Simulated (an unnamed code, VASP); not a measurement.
# One calculation of MnNiB3, two programs

```
CELL_PARAMETERS angstrom
3.72057 0.00000 0.00000
0.00000 3.72057 0.00000
0.00000 0.00000 3.72057
ATOMIC_POSITIONS crystal
Mn 0.50000 0.50000 0.50000
Ni 0.00000 0.00000 0.00000
B 0.00000 0.50000 0.50000
B 0.50000 0.50000 0.00000
B 0.50000 0.00000 0.50000
```

Change from the starting cell: species swapped into the CsCdCl3 type (Pm-3m, No. 221).

Alike in both runs: functional PBE; k mesh 10 × 10 × 10; occupations gaussian, width 0.1 eV; no spin polarisation.

The unnamed code relaxed the structure, and its values are those at the end. VASP's run is a single point on that final structure, the one shown.

|  | VASP | unnamed code |
| --- | --- | --- |
| version | VASP 6.6.1 | unnamed code |
| potentials or method | VASP PAW PBE potentials, release 64 (Mn_pv, Ni, B) | scalar-relativistic, plane waves, PAW |
| plane-wave cutoff (eV) | 520 | 420 |
| valence electrons in the cell | 32 | 42 |

|  | VASP | unnamed code | unnamed code less VASP |
| --- | --- | --- | --- |
| gap on the k mesh at the Fermi level (eV) | none | none | - |
| pressure (GPa) | 0.0 | 0.0 | +0.02 |

A gap of «none» marks a metal or a gap that the smearing closes. The functional is the same, so the differences come from potentials, cutoffs and numerics. VASP's potentials hold 32 valence electrons a cell and the unnamed code's 42, so a difference there can come from the potentials and not from the codes.

How long it took:

|  | unnamed code | VASP |
| --- | --- | --- |
| wall time | 44 s | not given |
| run on | 1 thread | 1 core |
| processor | Intel Xeon at 2.5 GHz (Skylake/Cascade Lake) | Intel Xeon Platinum 8488C (Sapphire Rapids) |
| launch command | `dft run input.yaml --threads 1 --pin off --max-ram 2560MiB --backend cpu --events-out ev --progress --plain --runs-dir out` | `mpirun -np 1 vasp_std > vasp.out` |

Each run was timed once on a shared host, so it is rough. The unnamed code's time covers its whole relaxation, of 4 steps. The unnamed code was a development build. These times show the scale of the cost.
